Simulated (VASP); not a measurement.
# PtS2 in VASP: single point with PBE

Aim: the single point of PtS2 with PBE.

All numbers are computed with VASP 6.6.1; they aren't measurements. Logs are shortened: lines on timing, memory, paths and dates and some standing lists are left out, and cuts for length are marked.

## 1. The cell of the first run

The cell holds a sheet with vacuum, 3 atoms: a = 3.575 Å, b = 3.575 Å, c = 28.720 Å, α = 90.00°, β = 90.00°, γ = 120.00°.

## 2. Single point, PBE

The input, INCAR:

```
SYSTEM = PtS2
ALGO     = Normal         ! electronic algorithm
DIPOL    = 0.5 0.5 0.287
EDIFF    = 1E-6           ! SCF threshold, eV
ENCUT    = 400            ! plane-wave cutoff, eV
GGA      = PE             ! functional
GGA_COMPAT= .FALSE.      
IDIPOL   = 3            
ISIF     = 2              ! what is computed and relaxed
ISMEAR   = 0              ! smearing method
LASPH    = .TRUE.         ! aspherical terms in the spheres
LCHARG   = .FALSE.        ! write CHGCAR
LDIPOL   = .TRUE.       
LREAL    = .FALSE.        ! projectors in reciprocal space
LWAVE    = .FALSE.        ! write WAVECAR
NBANDS   = 18             ! bands
NELM     = 120            ! most SCF steps
NELMDL   = -8           
PREC     = Accurate       ! precision mode
SIGMA    = 0.03           ! smearing width, eV
```

The input, KPOINTS:

```
k-points
0
G
  12 12 1
  0 0 0
```

The input, POSCAR:

```
PtS2
1.0
    3.5753149618      0.0000000000      0.0000000000
   -1.7876574809      3.0963135834      0.0000000000
    0.0000000000      0.0000000000     28.7200000024
S Pt
2 1
Direct
    0.3333333333      0.6666666667      0.2437906323
    0.6666666667      0.3333333333      0.3293291448
    0.0000000000      0.0000000000      0.2865598886
```

Potentials or basis: VASP PAW PBE potentials, release 64 (S, Pt).

Run with:

```bash
cat potpaw_PBE.64/S/POTCAR potpaw_PBE.64/Pt/POTCAR > POTCAR
mpirun -np 1 vasp_std > vasp.out
```

OUTCAR:

```text
SYSTEM = PtS2
   EDIFF = 1E-6
   ENCUT = 400
   GGA = PE
   ISIF = 2
   ISMEAR = 0
   LASPH = .TRUE.
   LREAL = .FALSE.
   NELM = 120
   NELMDL = -8
   PREC = Accurate

 ion  position               nearest neighbor table
   1  0.333  0.667  0.244-   3 2.40   3 2.40   3 2.40
   2  0.667  0.333  0.329-   3 2.40   3 2.40   3 2.40
   3  0.000  0.000  0.287-   2 2.40   2 2.40   2 2.40   1 2.40   1 2.40   1 2.40

  LATTYP: Found a hexagonal cell.
 ALAT       =     3.5753149618
 C/A-ratio  =     8.0328587297

  Lattice vectors:

 A1 = (   3.5753149618,   0.0000000000,   0.0000000000)
 A2 = (  -1.7876574809,   3.0963135834,   0.0000000000)
 A3 = (   0.0000000000,   0.0000000000,  28.7200000024)

Analysis of symmetry for initial positions (statically):
=====================================================================
 Subroutine PRICEL returns:
 Original cell was already a primitive cell.

 Routine SETGRP: Setting up the symmetry group for a
 hexagonal supercell.

 Subroutine GETGRP returns: Found 12 space group operations
 (whereof  6 operations were pure point group operations)
 out of a pool of 24 trial point group operations.

The static configuration has the point symmetry C_3v.
 The point group associated with its full space group is D_3d.

Analysis of symmetry for dynamics (positions and initial velocities):
=====================================================================
 Subroutine PRICEL returns:
 Original cell was already a primitive cell.

 Routine SETGRP: Setting up the symmetry group for a
 hexagonal supercell.

 Subroutine GETGRP returns: Found 12 space group operations
 (whereof  6 operations were pure point group operations)
 out of a pool of 24 trial point group operations.

The dynamic configuration has the point symmetry C_3v.
 The point group associated with its full space group is D_3d.

 Subroutine INISYM returns: Found 12 space group operations
 (whereof  6 operations are pure point group operations),
 and found     1 'primitive' translations

----------------------------------------------------------------------------------------

                                     Primitive cell

  volume of cell :     317.9389

  direct lattice vectors                    reciprocal lattice vectors
     3.575314962  0.000000000  0.000000000     0.279695638  0.161482352  0.000000000
    -1.787657481  3.096313583  0.000000000     0.000000000  0.322964704  0.000000000
[... 87 lines left out ...]
   ISIF   =      2    stress and relaxation
   ISYM   =      2    0-nonsym 1-usesym 2-fastsym
   POTIM  = 0.5000    time-step for ionic-motion
   TEBEG  =    0.0;   TEEND  =   0.0 temperature during run
   PSTRESS=    0.0 pullay stress
   NELECT =      22.0000    total number of electrons
   NUPDOWN=      -1.0000    fix difference up-down
   EMIN   =  10.00;   EMAX   =-10.00  energy-range for DOS
   EFERMI =   0.00;   METHOD = LEGACY
   ISMEAR =     0;   SIGMA  =   0.03  broadening in eV -4-tet -1-fermi 0-gaus
   EFERMI_NEDOS =   21; number of points for ismear=-14 and -15
   IALGO  =     38    algorithm
   IMIX   =      4    mixing-type and parameters
     AMIX     =   0.40;   BMIX     =  1.00
     AMIX_MAG =   1.60;   BMIX_MAG =  1.00
  volume/ion in A,a.u.               =     105.98       715.19
  Fermi-wavevector in a.u.,A,eV,Ry     =   0.672101  1.270087  6.146019  0.451720
  Thomas-Fermi vector in A             =   1.748120
   LORBIT       =      0    0 simple, 1 ext, 2 COOP (PROOUT), +10 PAW based schemes
   GGA     = PE    functional components
   LHFCALC =     F    Hartree Fock is set to
   AEXX    =    0.0000 exact exchange contribution
   IVDW    =     0    specifies the selected vdW correction
   LEPSILON=     F    determine dielectric tensor
   LRPA    =     F    only Hartree local field effects (RPA)
 non-spin polarized calculation
 Gauss-broadening in eV      SIGMA  =   0.03
  energy-cutoff  :      400.00
  volume of cell :      317.94
 maximum number of plane-waves:      5814
 NGX is ok and might be reduce to    24

 dipolmoment           0.000000      0.000000     -0.000000 electrons x Angstroem

 number of electron      21.9999994 magnetization

 dipolmoment           0.000000      0.000000      0.000000 electrons x Angstroem

 Free energy of the ion-electron system (eV)
  ---------------------------------------------------
  ext. energy  EPLUGINS =         0.00000000
  ---------------------------------------------------
  free energy    TOTEN  =       -15.45783130 eV

  energy without entropy =      -15.45783130  energy(sigma->0) =      -15.45783130

 E-fermi :  -4.0550     XC(G=0):  -2.3026

 val. band max:       -4.2391077614   @ k =   0.1667   0.1667   0.0000
 cond. band min:      -2.4654813536   @ k =   0.2500   0.0000   0.0000
 fundamental gap:      1.7736264078
 Fermi energy:        -4.0549760373

 k-point     1 :       0.0000    0.0000    0.0000
  band No.  band energies     occupation
      1     -18.1922      2.00000
      2     -15.9905      2.00000
      3      -9.7419      2.00000
      4      -9.7419      2.00000
      5      -9.3790      2.00000
      6      -7.0678      2.00000
[... 376 lines left out ...]
      5      -9.3174      2.00000
      6      -7.6484      2.00000
[... 10 lines left out ...]
     17       5.1601      0.00000
     18       5.2013      0.00000

------------------------ aborting loop because EDIFF is reached ----------------------------------------

 vacuum level on the upper side and lower side of the slab       (xc-potential included)        -0.008        -0.008

  FORCE on cell =-STRESS in cart. coord.  units (eV):
  Direction    XX          YY          ZZ          XY          YZ          ZX
  --------------------------------------------------------------------------------------
  -------------------------------------------------------------------------------------
  Total       -0.1762122     -0.1762122     -0.1175642      0.0000000      0.0000000      0.0000000
  in kB       -0.8879794     -0.8879794     -0.5924368      0.0000000      0.0000000      0.0000000
  external PRESSURE =      -0.7894652 kB  Pullay stress =       0.0000000 kB

 VOLUME and BASIS-vectors are now :
 -----------------------------------------------------------------------------
  energy-cutoff  :      400.00
  volume of cell :      317.94
      direct lattice vectors                 reciprocal lattice vectors
     3.575314962  0.000000000  0.000000000     0.279695638  0.161482352  0.000000000
    -1.787657481  3.096313583  0.000000000     0.000000000  0.322964704  0.000000000
     0.000000000  0.000000000 28.720000002     0.000000000  0.000000000  0.034818942

 POSITION                                       TOTAL-FORCE (eV/Angst)
 -----------------------------------------------------------------------------------
     -0.00000      2.06421      7.00167        -0.000000      0.000000      0.037193
      1.78766      1.03210      9.45833         0.000000      0.000000     -0.037193
      0.00000      0.00000      8.23000         0.000000      0.000000      0.000000
 -----------------------------------------------------------------------------------
    total drift:                               -0.000000     -0.000000      0.000019

  FREE ENERGIE OF THE ION-ELECTRON SYSTEM (eV)
  ---------------------------------------------------
  free  energy   TOTEN  =       -15.4578313045 eV

  energy  without entropy=      -15.4578313045  energy(sigma->0) =      -15.45783130

 vacuum level on the upper side and lower side of the slab         2.098         2.098
```

OSZICAR:

```text
N       E                     dE             d eps       ncg     rms          rms(c)
DAV:   1     0.163333881180E+03    0.16333E+03   -0.62005E+03   684   0.704E+02
DAV:   2     0.159951193095E+01   -0.16173E+03   -0.15078E+03  1102   0.151E+02
DAV:   3    -0.165217994898E+02   -0.18121E+02   -0.17990E+02   896   0.646E+01
[... 15 lines left out ...]
DAV:  19    -0.154578332488E+02   -0.20205E-05   -0.43521E-06   930   0.165E-02    0.925E-02
DAV:  20    -0.154578283200E+02    0.49289E-05   -0.39788E-05   848   0.288E-02    0.108E-02
DAV:  21    -0.154578297464E+02   -0.14264E-05   -0.72189E-07   762   0.498E-03    0.535E-03
DAV:  22    -0.154578308245E+02   -0.10782E-05   -0.46941E-07   726   0.382E-03    0.260E-03
DAV:  23    -0.154578313045E+02   -0.47995E-06   -0.63299E-08   652   0.150E-03
   1 F= -.15457831E+02 E0= -.15457831E+02  d E =-.307499E-19
```

stdout:

```text
POSCAR found type information on POSCAR S Pt
 POSCAR found :  2 types and       3 ions
 scaLAPACK will be used
 LDA part: xc-table for (Slater+PW92), standard interpolation
 POSCAR, INCAR and KPOINTS ok, starting setup
 FFT: planning ... GRIDC
 FFT: planning ... GRID_SOFT
 FFT: planning ... GRID
 WAVECAR not read
 entering main loop
```

Run time: 1.7 min. Hardware: 1 thread of Intel Xeon 8481C, shared host; peak memory 0.33 GiB.

What came out:

| Property | Result |
| --- | --- |
| Free energy | -15.4578 eV |
| Largest force | 0.037 eV/Å |
| Band gap on the k mesh | 1.77 eV (least direct gap 1.92 eV) |

Forces on the atoms (eV/Å):
```
S    0.000  0.000  0.037
S    0.000  0.000 -0.037
Pt   0.000  0.000  0.000
```

Caveat: spin-orbit coupling is left out, which moves the levels of the heavy elements.
